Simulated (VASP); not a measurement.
The system is Rb2ZrH4.

```xyz
7
Lattice="-2.5242 2.5242 5.0728 2.5242 -2.5242 5.0728 2.5242 2.5242 -5.0728" Properties=species:S:1:pos:R:3 pbc="T T T"
Rb    0.0000    2.5242    2.5364
Rb    2.5242    0.0000    2.5364
Zr    0.0000    0.0000    0.0000
H     1.3631    1.3631    1.3189
H    -1.1611    1.1611    3.7539
H     1.1611    1.1611    6.3918
H     1.1611   -1.1611    3.7539
```

The cell was generated, and may not be a known phase.

```yaml
Program: VASP 6.6.1
Task: relaxation of cell and atoms
Functional: PBE
Potentials_or_basis: VASP PAW PBE potentials, release 64 (Rb_sv, Zr_sv, H)
Cutoff: 500 eV
k_mesh: 3 × 3 × 3
Occupations: gaussian, width 0.15 eV
Spin: no spin polarisation
```

At the start: pressure 6.9 GPa; volume 18.47 Å³/atom.

**Question.** Where does the relaxation end?

**Answer.** Over 19 steps the energy falls by 670.6 meV/atom and the volume is 29.06 Å³/atom (+57.4 %); space group I-42m (No. 121, to 0.1 Å) before and after.

The path:
```
step  energy change (eV)  largest force (eV/Å)  pressure (GPa)  volume (Å³)
   1              0.0000                2.7737            6.91       129.29
   2             -1.7931                2.1957            2.45       144.78
   3             -3.3785                1.5026           -1.45       172.13
   4             -3.9719                0.8538           -2.68       236.70
   5             -4.0118                0.9529           -2.75       220.22
   6             -4.4435                0.2085           -0.17       201.53
   7             -4.4443                0.1871           -0.31       202.25
   8             -4.4898                0.1690           -0.25       199.55
   9             -4.5842                0.1275            0.02       191.13
  10             -4.5544                0.2157            1.18       172.79
  11             -4.6100                0.1124            0.45       183.44
  12             -4.6352                0.1872            0.00       189.42
  13             -4.6454                0.2665           -0.44       196.04
  14             -4.6571                0.2219           -0.38       197.15
  15             -4.6806                0.0909           -0.21       200.45
  16             -4.6709                0.2895            0.21       206.86
  17             -4.6862                0.0936           -0.04       202.86
  18             -4.6884                0.0873           -0.05       203.01
  19             -4.6942                0.0704           -0.08       203.45
```

Final structure:
```
Rb Zr H
1.0
    -3.19830    3.19830    4.97226
     3.19830   -3.19830    4.97226
     3.19830    3.19830   -4.97226
Rb Zr H
2 1 4
Direct
  0.75000 0.25000 0.50000
  0.25000 0.75000 0.50000
  0.00000 0.00000 0.00000
  0.27824 0.27824 0.38701
  0.72176 0.10878 0.00000
  0.89122 0.89122 0.61299
  0.10878 0.72176 0.00000
```

Caveat: the k points lie up to 0.39 Å⁻¹ apart in the final cell; the volume moved by over 15 % at a fixed basis, so the end points are rough; the relaxation stopped at a loose force limit of 0.08 eV/Å, so its end isn't a converged minimum.

The PBE cell relaxation behind this (7 atoms in its input) took 15 min of wall time on one MPI rank of Intel Xeon 8481C. The command was `mpirun -np 1 vasp_std > vasp.out`. The host was shared with other jobs, which can slow a run.
